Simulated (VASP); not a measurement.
A run of VASP 6.6.1:

Contents of INCAR:

```
  PREC = Accurate
  ENCUT = 400
  EDIFF = 1E-6
  ISMEAR = 0
  SIGMA = 0.04
  LREAL = F
  LASPH = T
  NELM = 120
  ALGO = Normal
  ISIF = 2
  LWAVE = F
  LCHARG = T
  LDIPOL = T
  IDIPOL = 3
  DIPOL = 0.5 0.5 0.646
  GGA = PE
  IVDW = 12
  LELF = T
  LVHAR = T
  LVACPOTAV = T
  NBANDS = 12
  GGA_COMPAT = F
  NELMDL = -8
```

KPOINTS

```
regular mesh
0
Gamma
  12 12 1
```

File POSCAR:

```
As
1.0
    3.5986149627      0.0000000000      0.0000000000
   -1.7993074814      3.1164919761      0.0000000000
    0.0000000000      0.0000000000     23.9178377611
As
2
Direct
    0.3333333333      0.6666666667      0.6155372677
    0.6666666667      0.3333333333      0.6757614092
```

Potentials or basis: VASP PAW PBE potentials, release 64 (As).

Run with:

```console
$ cat potpaw_PBE.64/As/POTCAR > POTCAR
$ mpirun -np 1 vasp_std > vasp.out
```

Hardware: 1 thread of Intel Xeon 8481C, with other jobs on the host.

Question: Estimate the wall time of this run.

Answer: Run time: 75 s on 1 thread of Intel Xeon 8481C, on a shared host, peak memory 0.29 GiB. Counts: scf iterations 22, k points 19.
